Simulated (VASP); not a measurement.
# BaTe (I-4m2) in VASP: single point with PBE

Aim: the single point of BaTe with PBE.

Program: VASP 6.6.1. These are calculated values, not measurements. Logs are shortened: lines on timing, memory, paths and dates and some standing lists are left out, and cuts for length are marked.

### Step 1. The cell of the first run

The structure is tetragonal, space group I-4m2 (No. 119). Conventional cell: a = 6.923 Å, b = 6.923 Å, c = 3.779 Å, α = 90.00°, β = 90.00°, γ = 90.00°. Within 4.7 Å of Ba (site symmetry -4m2) lie 8 Te at 3.59 to 4.47 Å and 2 Ba at 3.78 Å. Within 4.7 Å of Te (site symmetry -4m2) lie 8 Ba at 3.59 to 4.47 Å and 2 Te at 3.78 Å.

The cell was generated, and may not be a known phase.

### Step 2. Single point, PBE

INCAR

```
PREC = Accurate
ENCUT = 520
EDIFF = 1E-6
ISMEAR = 0
SIGMA = 0.1
LREAL = False
LASPH = True
NELM = 80
ALGO = Normal
ISIF = 2
LWAVE = False
LCHARG = False
GGA = PE
NBANDS = 15
```

KPOINTS

```
regular mesh
0
Gamma
  6 6 6
```

POSCAR

```
BaTe
1.0
   -3.4616970200      3.4616970200      1.8897003600
    3.4616970200     -3.4616970200      1.8897003600
    3.4616970200      3.4616970200     -1.8897003600
Ba Te
1 1
Direct
    0.2500000000      0.7500000000      0.5000000000
    0.0000000000      0.0000000000      0.0000000000
```

Potentials or basis: VASP PAW PBE potentials, release 64 (Ba_sv, Te).

The run is started by

```console
cat potpaw_PBE.64/Ba_sv/POTCAR potpaw_PBE.64/Te/POTCAR > POTCAR
mpirun -np 1 vasp_std > vasp.out
```

OUTCAR:

```text
PREC = Accurate
   ENCUT = 520
   EDIFF = 1E-6
   ISMEAR = 0
   LREAL = False
   LASPH = True
   NELM = 80
   ISIF = 2
   GGA = PE

 ion  position               nearest neighbor table
   1  0.250  0.750  0.500-   2 3.59   2 3.59   2 3.59   2 3.59
   2  0.000  0.000  0.000-   1 3.59   1 3.59   1 3.59   1 3.59

  LATTYP: Found a body centered tetragonal cell.
 ALAT       =     6.9233940400
 C/A-ratio  =     0.5458884325

  Lattice vectors:

 A1 = (  -3.4616970200,   3.4616970200,   1.8897003600)
 A2 = (   3.4616970200,  -3.4616970200,   1.8897003600)
 A3 = (   3.4616970200,   3.4616970200,  -1.8897003600)

Analysis of symmetry for initial positions (statically):
=====================================================================
 Subroutine PRICEL returns:
 Original cell was already a primitive cell.

 Routine SETGRP: Setting up the symmetry group for a
 body centered tetragonal supercell.

 Subroutine GETGRP returns: Found  8 space group operations
 (whereof  8 operations were pure point group operations)
 out of a pool of 16 trial point group operations.

The static configuration has the point symmetry D_2d.

Analysis of symmetry for dynamics (positions and initial velocities):
=====================================================================
 Subroutine PRICEL returns:
 Original cell was already a primitive cell.

 Routine SETGRP: Setting up the symmetry group for a
 body centered tetragonal supercell.

 Subroutine GETGRP returns: Found  8 space group operations
 (whereof  8 operations were pure point group operations)
 out of a pool of 16 trial point group operations.

The dynamic configuration has the point symmetry D_2d.

 Subroutine INISYM returns: Found  8 space group operations
 (whereof  8 operations are pure point group operations),
 and found     1 'primitive' translations

----------------------------------------------------------------------------------------

                                     Primitive cell

  volume of cell :      90.5797

  direct lattice vectors                    reciprocal lattice vectors
    -3.461697020  3.461697020  1.889700360     0.000000000  0.144437828  0.264592213
     3.461697020 -3.461697020  1.889700360     0.144437828  0.000000000  0.264592213
     3.461697020  3.461697020 -1.889700360     0.144437828  0.144437828  0.000000000

  length of vectors
     5.247633749  5.247633749  5.247633749     0.301448711  0.301448711  0.204265936

  position of ions in fractional coordinates (direct lattice)
     0.250000000  0.750000000  0.500000000
     0.000000000  0.000000000  0.000000000

  ion indices of the primitive-cell ions
   primitive index   ion index
                 1           1
                 2           2

----------------------------------------------------------------------------------------

 KPOINTS: regular mesh

Automatic generation of k-mesh.
 Grid dimensions read from file:
 generate k-points for:    6    6    6

 Generating k-lattice:

  Cartesian coordinates                     Fractional coordinates (reciprocal lattice)
     0.000000000  0.024072971  0.044098702     0.166666667  0.000000000 -0.000000000
     0.024072971  0.000000000  0.044098702     0.000000000  0.166666667 -0.000000000
     0.024072971  0.024072971  0.000000000     0.000000000  0.000000000  0.166666667

  Length of vectors
     0.050241452  0.050241452  0.034044323

  Shift w.r.t. Gamma in fractional coordinates (k-lattice)
     0.000000000  0.000000000  0.000000000

 Subroutine IBZKPT returns following result:
 ===========================================

 Found     30 irreducible k-points:

 Following reciprocal coordinates:
            Coordinates               Weight
  0.000000  0.000000  0.000000      1.000000
  0.166667  0.000000  0.000000      8.000000
  0.333333 -0.000000  0.000000      8.000000
  0.500000  0.000000 -0.000000      4.000000
  0.166667  0.166667  0.000000      8.000000
  0.333333  0.166667 -0.000000     16.000000
[... 16 lines left out ...]
 -0.333333 -0.333333  0.166667      8.000000
 -0.166667 -0.333333  0.166667      8.000000
 [... further k-points ...]
   k-points           NKPTS =     30   k-points in BZ     NKDIM =     30   number of bands    NBANDS=     15
   number of dos      NEDOS =    301   number of ions     NIONS =      2
   total plane-waves  NPLWV =  64000
   dimension x,y,z NGX =    40 NGY =   40 NGZ =   40
   dimension x,y,z NGXF=    80 NGYF=   80 NGZF=   80
   ions per type =               1   1
   NGX,Y,Z   is equivalent  to a cutoff of  12.67, 12.67, 12.67 a.u.
   NGXF,Y,Z  is equivalent  to a cutoff of  25.34, 25.34, 25.34 a.u.
 SYSTEM =  unknown system
   PREC   = accura    normal or accurate (medium, high low for compatibility)
   ISTART =      0    job   : 0-new  1-cont  2-samecut
   ICHARG =      2    charge: 1-file 2-atom 10-const
   ISPIN  =      1    spin polarized calculation?
   LNONCOLLINEAR =      F non collinear calculations
   LSORBIT =      F    spin-orbit coupling
   LASPH  =      T    aspherical Exc in radial PAW
   ENCUT  =  520.0 eV  38.22 Ry    6.18 a.u.   9.76  9.76  9.76*2*pi/ulx,y,z
   NELM   =     80;   NELMIN=  2; NELMDL= -5     # of ELM steps
   EDIFF  = 0.1E-05   stopping-criterion for ELM
   LREAL  =      F    real-space projection
   EDIFFG = 0.1E-04   stopping-criterion for IOM
   NSW    =      0    number of steps for IOM
   IBRION =     -1    ionic relax: 0-MD 1-quasi-New 2-CG
   NFREE  =      0    steps in history (QN), initial steepest desc. (CG)
   ISIF   =      2    stress and relaxation
   ISYM   =      2    0-nonsym 1-usesym 2-fastsym
   POTIM  = 0.5000    time-step for ionic-motion
   TEBEG  =    0.0;   TEEND  =   0.0 temperature during run
   PSTRESS=    0.0 pullay stress
   NELECT =      16.0000    total number of electrons
   NUPDOWN=      -1.0000    fix difference up-down
   EMIN   =  10.00;   EMAX   =-10.00  energy-range for DOS
   EFERMI =   0.00;   METHOD = LEGACY
   ISMEAR =     0;   SIGMA  =   0.10  broadening in eV -4-tet -1-fermi 0-gaus
   EFERMI_NEDOS =   21; number of points for ismear=-14 and -15
   IALGO  =     38    algorithm
   IMIX   =      4    mixing-type and parameters
     AMIX     =   0.40;   BMIX     =  1.00
     AMIX_MAG =   1.60;   BMIX_MAG =  1.00
  volume/ion in A,a.u.               =      45.29       305.63
  Fermi-wavevector in a.u.,A,eV,Ry     =   0.918554  1.735815 11.479788  0.843741
  Thomas-Fermi vector in A             =   2.043648
   LORBIT       =      0    0 simple, 1 ext, 2 COOP (PROOUT), +10 PAW based schemes
   GGA     = PE    functional components
   LHFCALC =     F    Hartree Fock is set to
   AEXX    =    0.0000 exact exchange contribution
   IVDW    =     0    specifies the selected vdW correction
   LEPSILON=     F    determine dielectric tensor
   LRPA    =     F    only Hartree local field effects (RPA)
 non-spin polarized calculation
 Gauss-broadening in eV      SIGMA  =   0.10
  energy-cutoff  :      520.00
  volume of cell :       90.58
 maximum number of plane-waves:      2454
   NGX = 19   NGY = 19   NGZ = 19

 number of electron      16.0000000 magnetization

 Free energy of the ion-electron system (eV)
  ---------------------------------------------------
  ext. energy  EPLUGINS =         0.00000000
  ---------------------------------------------------
  free energy    TOTEN  =        -7.48554078 eV

  energy without entropy =       -7.48474304  energy(sigma->0) =       -7.48514191

 E-fermi :   3.6343     XC(G=0):  -8.1231

 val. band max:        3.5414468413   @ k =   0.5000   0.5000  -0.0000
 cond. band min:       3.6711864818   @ k =   0.0000   0.0000   0.0000
 fundamental gap:      0.1297396404
 Fermi energy:         3.6343406367

 k-point     1 :       0.0000    0.0000    0.0000
  band No.  band energies     occupation
      1     -25.5230      2.00000
      2     -10.6456      2.00000
      3     -10.6456      2.00000
      4     -10.2860      2.00000
      5      -7.5599      2.00000
      6       1.5218      2.00000
      7       1.5218      2.00000
      8       3.1169      2.00000
      9       3.6712      0.60231
     10       3.7600      0.07551
     11       5.3133      0.00000
     12       6.0086      0.00000
     13       7.4630      0.00000
     14       7.4630      0.00000
     15       9.7939      0.00000

 k-point     2 :       0.1667    0.0000    0.0000
  band No.  band energies     occupation
      1     -25.4982      2.00000
      2     -10.6379      2.00000
      3     -10.6234      2.00000
      4     -10.5588      2.00000
      5      -7.3548      2.00000
      6       1.2655      2.00000
      7       1.4633      2.00000
      8       2.4860      2.00000
      9       4.1597      0.00000
     10       4.1870      0.00000
     11       5.6579      0.00000
     12       6.0312      0.00000
     13       6.3888      0.00000
     14       7.0533      0.00000
     15      11.0902      0.00000

 k-point     3 :       0.3333   -0.0000    0.0000
  band No.  band energies     occupation
      1     -25.4477      2.00000
      2     -11.0592      2.00000
      3     -10.6007      2.00000
      4     -10.5780      2.00000
      5      -6.9436      2.00000
      6       0.6339      2.00000
      7       1.3655      2.00000
      8       1.3996      2.00000
      9       4.7783      0.00000
     10       4.8889      0.00000
     11       5.9153      0.00000
     12       6.0806      0.00000
     13       6.8139      0.00000
     14       7.8661      0.00000
     15       9.7132      0.00000

 k-point     4 :       0.5000    0.0000   -0.0000
  band No.  band energies     occupation
      1     -25.4221      2.00000
      2     -11.2856      2.00000
      3     -10.5799      2.00000
      4     -10.5547      2.00000
      5      -6.7300      2.00000
      6       0.0352      2.00000
      7       1.3057      2.00000
      8       1.4023      2.00000
      9       4.6494      0.00000
     10       4.8647      0.00000
     11       5.9427      0.00000
     12       6.5686      0.00000
     13       7.1359      0.00000
     14       9.0453      0.00000
     15       9.1127      0.00000
[... 307 lines left out ...]
 k-point    22 :      -0.1667    0.5000    0.1667
  band No.  band energies     occupation
      1     -25.4460      2.00000
      2     -11.0610      2.00000
      3     -10.6225      2.00000
      4     -10.5999      2.00000
      5      -6.9048      2.00000
      6       0.6133      2.00000
      7       1.1243      2.00000
      8       1.1505      2.00000
      9       5.2389      0.00000
     10       5.3950      0.00000
     11       6.1507      0.00000
     12       6.7726      0.00000
     13       7.0757      0.00000
     14       7.9402      0.00000
     15       9.4603      0.00000

 k-point    23 :      -0.3333   -0.3333    0.1667
  band No.  band energies     occupation
      1     -25.4456      2.00000
      2     -11.0613      2.00000
      3     -10.6287      2.00000
      4     -10.5977      2.00000
      5      -6.9187      2.00000
      6       0.5944      2.00000
      7       1.0705      2.00000
      8       1.1904      2.00000
      9       5.2729      0.00000
     10       5.4293      0.00000
     11       6.4178      0.00000
     12       6.8397      0.00000
     13       7.4917      0.00000
     14       7.8279      0.00000
     15       9.3926      0.00000

 k-point    24 :      -0.1667   -0.3333    0.1667
  band No.  band energies     occupation
      1     -25.4222      2.00000
      2     -11.2867      2.00000
      3     -10.5613      2.00000
      4     -10.5549      2.00000
      5      -6.7814      2.00000
      6       0.0058      2.00000
      7       1.3361      2.00000
      8       1.3949      2.00000
      9       4.8580      0.00000
     10       5.0730      0.00000
     11       5.9545      0.00000
     12       6.9960      0.00000
     13       7.2944      0.00000
     14       8.0192      0.00000
     15       9.3669      0.00000

 [... further k-points ...]
[... 5 lines left out ...]
  --------------------------------------------------------------------------------------
  -------------------------------------------------------------------------------------
  Total       -2.6244608     -2.6244608      1.9758910      0.0000000      0.0000000      0.0000000
  in kB      -46.4215487    -46.4215487     34.9496244      0.0000000      0.0000000      0.0000000
  external PRESSURE =     -19.2978243 kB  Pullay stress =       0.0000000 kB

 VOLUME and BASIS-vectors are now :
 -----------------------------------------------------------------------------
  energy-cutoff  :      520.00
  volume of cell :       90.58
      direct lattice vectors                 reciprocal lattice vectors
    -3.461697020  3.461697020  1.889700360     0.000000000  0.144437828  0.264592213
     3.461697020 -3.461697020  1.889700360     0.144437828  0.000000000  0.264592213
     3.461697020  3.461697020 -1.889700360     0.144437828  0.144437828  0.000000000

 POSITION                                       TOTAL-FORCE (eV/Angst)
 -----------------------------------------------------------------------------------
      3.46170     -0.00000      0.94485        -0.000000      0.000000     -0.000000
      0.00000      0.00000      0.00000         0.000000     -0.000000      0.000000
 -----------------------------------------------------------------------------------
    total drift:                               -0.000000      0.000000     -0.000000

  FREE ENERGIE OF THE ION-ELECTRON SYSTEM (eV)
  ---------------------------------------------------
  free  energy   TOTEN  =        -7.4855407806 eV

  energy  without entropy=       -7.4847430368  energy(sigma->0) =       -7.48514191
```

Run time: 56 s. Hardware: 1 thread of Intel Xeon Platinum 8259CL at 2.50GHz (Skylake/Cascade Lake), shared host; peak memory 0.25 GiB.

Results:

```
Free energy            : -7.4855 eV
Pressure               : -1.9 GPa
Band gap on the k mesh : 0.13 eV (least direct gap 0.31 eV)
```

Levels at points of the mesh, in eV from the valence-band top:
| k point | band 4 | band 5 | band 6 | band 7 | band 8 | band 9 | band 10 | band 11 | band 12 | band 13 |
| --- | --- | --- | --- | --- | --- | --- | --- | --- | --- | --- |
| (0.00, 0.00, 0.00) | -13.83 | -11.10 | -2.02 | -2.02 | -0.42 | 0.13 | 0.22 | 1.77 | 2.47 | 3.92 |
| (0.50, 0.00, 0.00) | -14.10 | -10.27 | -3.51 | -2.24 | -2.14 | 1.11 | 1.32 | 2.40 | 3.03 | 3.59 |
| (0.50, 0.50, 0.00) | -13.83 | -10.72 | -3.76 | -2.65 | 0.00 | 0.31 | 2.60 | 2.84 | 3.50 | 4.35 |
| (0.50, 0.50, 0.50) | -13.85 | -10.95 | -2.74 | -2.74 | -0.89 | 0.76 | 3.04 | 3.27 | 3.64 | 4.26 |

Caveat: the stress differs along the axes, from -5 to 3 GPa; semilocal functionals underestimate gaps, and a narrow one can read as zero; spin-orbit coupling is left out, which moves the levels of the heavy elements.
